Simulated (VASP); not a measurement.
# Br (Cmce) in VASP: relaxation of shape and atoms at fixed volume with PBE

Aim: the relaxation of shape and atoms at fixed volume of Br with PBE.

All numbers are computed with VASP 6.6.1; they aren't measurements. Logs are shortened: lines on timing, memory, paths and dates and some standing lists are left out, and cuts for length are marked.

### 1 The cell of the first run

The structure is orthorhombic, space group Cmce (No. 64). Conventional cell: a = 8.371 Å, b = 4.206 Å, c = 8.593 Å, α = 90.00°, β = 90.00°, γ = 90.00°. Within 3.1 Å of Br (site symmetry m) lie 3 Br at 2.37 to 3.09 Å.

### 2 Relaxation of shape and atoms at fixed volume, PBE (37.81 Å³/atom)

INCAR reads:

```
SYSTEM = Br
PREC = Accurate
ENCUT = 600
EDIFF = 1E-7
ISMEAR = 0
SIGMA = 0.02
LREAL = .FALSE.
LASPH = .TRUE.
NELM = 60
ALGO = Normal
ISIF = 4
LWAVE = .FALSE.
LCHARG = .FALSE.
GGA = PE
IBRION = 2
NSW = 50
EDIFFG = -0.01
```

KPOINTS reads:

```
Automatic mesh
0
G
  8 8 4
  0 0 0
```

POSCAR reads:

```
Br
1.0
    4.1852501739     -2.1029464634      0.0000000000
    4.1852501739      2.1029464634      0.0000000000
    0.0000000000      0.0000000000      8.5926596416
Br
4
Direct
    0.8558336191      0.1441663809      0.1183569011
    0.6441663809      0.3558336191      0.6183569011
    0.1441663809      0.8558336191      0.8816430989
    0.3558336191      0.6441663809      0.3816430989
```

Potentials or basis: VASP PAW PBE potentials, release 64 (Br).

Started as:

```console
> cat potpaw_PBE.64/Br/POTCAR > POTCAR
> mpirun -np 1 vasp_std > vasp.out
```

OUTCAR:

```text
SYSTEM = Br
   PREC = Accurate
   ENCUT = 600
   EDIFF = 1E-7
   ISMEAR = 0
   LREAL = .FALSE.
   LASPH = .TRUE.
   NELM = 60
   ISIF = 4
   GGA = PE
   IBRION = 2
   NSW = 50
   EDIFFG = -0.01

 ion  position               nearest neighbor table
   1  0.856  0.144  0.118-   3 2.37
   2  0.644  0.356  0.618-   4 2.37
   3  0.144  0.856  0.882-   1 2.37
   4  0.356  0.644  0.382-   2 2.37

  LATTYP: Found a base centered orthorhombic cell.
 ALAT       =     4.2058929268
 B/A-ratio  =     1.9901838904
 C/A-ratio  =     2.0430048485

  Lattice vectors:

 A1 = (  -4.1852501739,  -2.1029464634,   0.0000000000)
 A2 = (   4.1852501739,  -2.1029464634,   0.0000000000)
 A3 = (   0.0000000000,   0.0000000000,   8.5926596416)

Analysis of symmetry for initial positions (statically):
=====================================================================
 Subroutine PRICEL returns:
 Original cell was already a primitive cell.

 Routine SETGRP: Setting up the symmetry group for a
 base centered orthorhombic supercell.

 Subroutine GETGRP returns: Found  8 space group operations
 (whereof  4 operations were pure point group operations)
 out of a pool of  8 trial point group operations.

The static configuration has the point symmetry C_2h.
 The point group associated with its full space group is D_2h.

Analysis of symmetry for dynamics (positions and initial velocities):
=====================================================================
 Subroutine PRICEL returns:
 Original cell was already a primitive cell.

 Routine SETGRP: Setting up the symmetry group for a
 base centered orthorhombic supercell.

 Subroutine GETGRP returns: Found  8 space group operations
 (whereof  4 operations were pure point group operations)
 out of a pool of  8 trial point group operations.

The dynamic configuration has the point symmetry C_2h.
 The point group associated with its full space group is D_2h.

 Subroutine INISYM returns: Found  8 space group operations
 (whereof  4 operations are pure point group operations),
 and found     1 'primitive' translations

----------------------------------------------------------------------------------------

                                     Primitive cell

  volume of cell :     151.2541

  direct lattice vectors                    reciprocal lattice vectors
     4.185250174 -2.102946463  0.000000000     0.119467171 -0.237761640  0.000000000
     4.185250174  2.102946463  0.000000000     0.119467171  0.237761640  0.000000000
     0.000000000  0.000000000  8.592659642     0.000000000  0.000000000  0.116378402

[... 113 lines left out ...]
   LHFCALC =     F    Hartree Fock is set to
   AEXX    =    0.0000 exact exchange contribution
   IVDW    =     0    specifies the selected vdW correction
   LEPSILON=     F    determine dielectric tensor
   LRPA    =     F    only Hartree local field effects (RPA)
 conjugate gradient relaxation of ions
 non-spin polarized calculation
 Gauss-broadening in eV      SIGMA  =   0.02
  energy-cutoff  :      600.00
  volume of cell :      151.25
 maximum number of plane-waves:      5085
 NGX is ok and might be reduce to    40

--------------------------------------- Ionic step        1  -------------------------------------------

 number of electron      27.9999995 magnetization

 Free energy of the ion-electron system (eV)
  ---------------------------------------------------
  ext. energy  EPLUGINS =         0.00000000
  ---------------------------------------------------
  free energy    TOTEN  =        -6.55346599 eV

  energy without entropy =       -6.55346599  energy(sigma->0) =       -6.55346599

------------------------ aborting loop because EDIFF is reached ----------------------------------------

  FORCE on cell =-STRESS in cart. coord.  units (eV):
  Direction    XX          YY          ZZ          XY          YZ          ZX
  --------------------------------------------------------------------------------------
  -------------------------------------------------------------------------------------
  Total        0.0670186      0.8657025      1.6297087      0.0000000      0.0000000      0.0000000
  in kB        0.7099028      9.1700560     17.2628827      0.0000000      0.0000000      0.0000000
  external PRESSURE =       9.0476138 kB  Pullay stress =       0.0000000 kB
[... 95 lines left out ...]
  FREE ENERGIE OF THE ION-ELECTRON SYSTEM (eV)
  ---------------------------------------------------
  free  energy   TOTEN  =        -6.5637617002 eV

  energy  without entropy=       -6.5637617002  energy(sigma->0) =       -6.56376170

[... ionic steps 4 to 9 ...]

--------------------------------------- Ionic step       10  -------------------------------------------

 number of electron      28.0000001 magnetization

------------------------ aborting loop because EDIFF is reached ----------------------------------------
[... 71 lines left out ...]
--------------------------------------- Ionic step       12  -------------------------------------------

 number of electron      28.0000000 magnetization

 Free energy of the ion-electron system (eV)
  ---------------------------------------------------
  ext. energy  EPLUGINS =         0.00000000
  ---------------------------------------------------
  free energy    TOTEN  =        -6.56585589 eV

  energy without entropy =       -6.56585589  energy(sigma->0) =       -6.56585589

 E-fermi :  -0.8337     XC(G=0):  -7.3207

 val. band max:       -0.9355475022   @ k =   0.0000   0.0000   0.0000
 cond. band min:       0.4295131283   @ k =   0.0000   0.0000   0.0000
 fundamental gap:      1.3650606304
 Fermi energy:        -0.8337076437

 k-point     1 :       0.0000    0.0000    0.0000
  band No.  band energies     occupation
      1     -16.6049      2.00000
      2     -16.0475      2.00000
      3     -14.4650      2.00000
      4     -13.4472      2.00000
      5      -5.8328      2.00000
      6      -4.5547      2.00000
[... 481 lines left out ...]
      5      -5.7630      2.00000
      6      -5.1864      2.00000
[... 10 lines left out ...]
     17       5.5730      0.00000
     18       6.2127      0.00000

 [... further k-points ...]

------------------------ aborting loop because EDIFF is reached ----------------------------------------

  FORCE on cell =-STRESS in cart. coord.  units (eV):
  Direction    XX          YY          ZZ          XY          YZ          ZX
  --------------------------------------------------------------------------------------
  -------------------------------------------------------------------------------------
  Total        0.1107997      0.1142985      0.1279502      0.0000000      0.0000000      0.0000000
  in kB        1.1736591      1.2107207      1.3553278      0.0000000      0.0000000      0.0000000
  external PRESSURE =       1.2465692 kB  Pullay stress =       0.0000000 kB
[... 19 lines left out ...]
  FREE ENERGIE OF THE ION-ELECTRON SYSTEM (eV)
  ---------------------------------------------------
  free  energy   TOTEN  =        -6.5658558943 eV

  energy  without entropy=       -6.5658558943  energy(sigma->0) =       -6.56585589

 reached required accuracy - stopping structural energy minimisation
```

It took 16 min on 1 thread of Intel Xeon 6975P-C (Granite Rapids), shared host; peak memory 0.44 GiB.

Results:

* Free energy: -6.5659 eV
* Energy gained by relaxing: 3.1 meV/atom
* Ionic steps: 12
* Pressure after relaxing: 0.1 GPa
* Band gap on the k mesh: 1.36 eV

Step by step:
| step | energy change (eV) | largest force (eV/Å) | pressure (GPa) | volume (Å³) |
| --- | --- | --- | --- | --- |
| 1 | 0.0000 | 0.2317 | 0.90 | 151.25 |
| 2 | -0.0099 | 0.0852 | 0.11 | 151.25 |
| 3 | -0.0103 | 0.0406 | 0.23 | 151.25 |
| 4 | -0.0108 | 0.0322 | 0.21 | 151.25 |
| 5 | -0.0116 | 0.0172 | 0.17 | 151.25 |
| 6 | -0.0116 | 0.0336 | 0.09 | 151.25 |
| 7 | -0.0119 | 0.0191 | 0.13 | 151.25 |
| 8 | -0.0120 | 0.0162 | 0.14 | 151.25 |
| 9 | -0.0123 | 0.0172 | 0.16 | 151.25 |
| 10 | -0.0121 | 0.0366 | 0.21 | 151.25 |
| 11 | -0.0123 | 0.0224 | 0.18 | 151.25 |
| 12 | -0.0124 | 0.0019 | 0.12 | 151.25 |

Final structure:
```
Br
1.0
     4.09200   -2.12775    0.00000
     4.09200    2.12775    0.00000
     0.00000    0.00000    8.68600
Br
4
Cartesian
  4.0920 -1.5177 1.0289
  4.0920 -0.6101 5.3719
  4.0920 1.5177 7.6571
  4.0920 0.6101 3.3141
```

Caveat: this functional lacks dispersion, which holds the molecules together, so the pressure and a relaxed volume are unreliable. A k mesh can miss the band edges.
